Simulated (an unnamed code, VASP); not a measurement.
**K: VASP beside the unnamed code**

```
K
1.0
     4.68334    0.00000    0.00000
    -2.34167    4.05589    0.00000
     0.00000    0.00000    7.62592
K
2
Direct
  0.33333 0.66667 0.25000
  0.66667 0.33333 0.75000
```

Alike in both runs: task single point; functional LDA; k mesh 9 × 9 × 5; occupations fermi-dirac, width 0.1 eV; no spin polarisation.

|  | VASP | unnamed code |
| --- | --- | --- |
| version | VASP 6.6.1 | unnamed code |
| potentials or method | VASP PAW LDA potentials, release 64 (K_sv), cutoff 520 eV | plane waves (420 eV) with PAW, scalar-relativistic |
| valence electrons in the cell | 18 | 18 |

|  | VASP | unnamed code | unnamed code less VASP |
| --- | --- | --- | --- |
| pressure (GPa) | -0.4 | -0.4 | +0.01 |

LDA's correlation is that of Perdew and Zunger in VASP and of Perdew and Wang (1992) in the unnamed code.
